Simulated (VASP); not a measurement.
Crystal: Bi2Te3.

```
Bi Te
1.0
     2.16336    1.24902   10.02828
    -2.16336    1.24902   10.02828
     0.00000   -2.49803   10.02828
Bi Te
2 3
Direct
  0.60000 0.60000 0.60000
  0.40000 0.40000 0.40000
  0.79050 0.79050 0.79050
  0.20950 0.20950 0.20950
  0.00000 0.00000 0.00000
```

Base run:

```yaml
Program: VASP 6.6.1
Functional: r2SCAN
Potentials_or_basis: VASP PAW PBE potentials, release 64 (Bi_d, Te)
Cutoff: 520 eV
k_mesh: 7 × 7 × 7
Occupations: fermi-dirac, width 0.05 eV
Spin: no spin polarisation
```

Its results: band gap on the k mesh 0.48 eV; pressure 3.8 GPa; largest force 0.013 eV/Å.

**Question.** The run is repeated on the same cell with these changes: functional from r2SCAN to PBE. What comes out?

**Answer.** Band gap on the k mesh 0.25 eV; pressure 4.4 GPa; largest force 0.241 eV/Å.

Caveats: the cell stands under pressure; spin-orbit coupling is left out, which moves the levels of the heavy elements; the PAW data sets were made with another functional, which shifts forces and pressure a little (at least some runs).

A k mesh can miss the band edges.

Wall-clock times with 5 atoms in the input: PBE single point, 9.9 min on one MPI rank of Intel Xeon 6975P-C (Granite Rapids); r2SCAN single point, 62 min on one MPI rank of Intel Xeon Platinum 8488C (Sapphire Rapids). The times give a sense of scale, and aren't a controlled comparison. The hosts were shared with other jobs.
